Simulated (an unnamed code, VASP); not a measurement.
**One calculation of Sb2Pt, two programs**

```
Sb Pt
1.0
     6.44000    0.00000    0.00000
     0.00000    6.44000    0.00000
     0.00000    0.00000    6.44000
Sb Pt
8 4
Direct
  0.37500 0.37500 0.37500
  0.12500 0.62500 0.87500
  0.87500 0.12500 0.62500
  0.62500 0.87500 0.12500
  0.62500 0.62500 0.62500
  0.87500 0.37500 0.12500
  0.12500 0.87500 0.37500
  0.37500 0.12500 0.87500
  0.00000 0.00000 0.00000
  0.50000 0.00000 0.50000
  0.50000 0.50000 0.00000
  0.00000 0.50000 0.50000
```

Alike in both runs: task electric field gradients; functional PBE; k mesh 5 × 5 × 5; occupations fermi-dirac, width 0.05 eV; no spin polarisation.

```csv
,VASP,unnamed code
version,VASP 6.6.1,unnamed code
potentials or method,"VASP PAW PBE potentials, release 64 (Sb_d_GW, Pt_sv_GW)","plane-wave PAW, scalar-relativistic"
plane-wave cutoff (eV),430,420
valence electrons in the cell,192,192
```

```csv
,VASP,unnamed code,unnamed code less VASP
size of Vzz on the site where it differs most (V/Å²),38.4,69.9,+31.50
```

The functional is the same, so the differences come from potentials, cutoffs and numerics.

Spin-orbit coupling is off throughout.

How long it took:

|  | VASP | unnamed code |
| --- | --- | --- |
| wall time | not given | 26 s |
| run on | 1 core | 1 thread |
| processor | Intel Xeon 6975P-C (Granite Rapids) | Arm Neoverse V2 |
| launch command | `mpirun -np 1 vasp_std > vasp.out` | `dft run input.yaml --threads 1 --pin off --max-ram 3072MiB --backend cpu --events-out ev --progress --plain --runs-dir out` |

Each run was timed once on a host shared with other jobs, which can slow it. A run may also have computed things that aren't shown. The unnamed code was a development build.
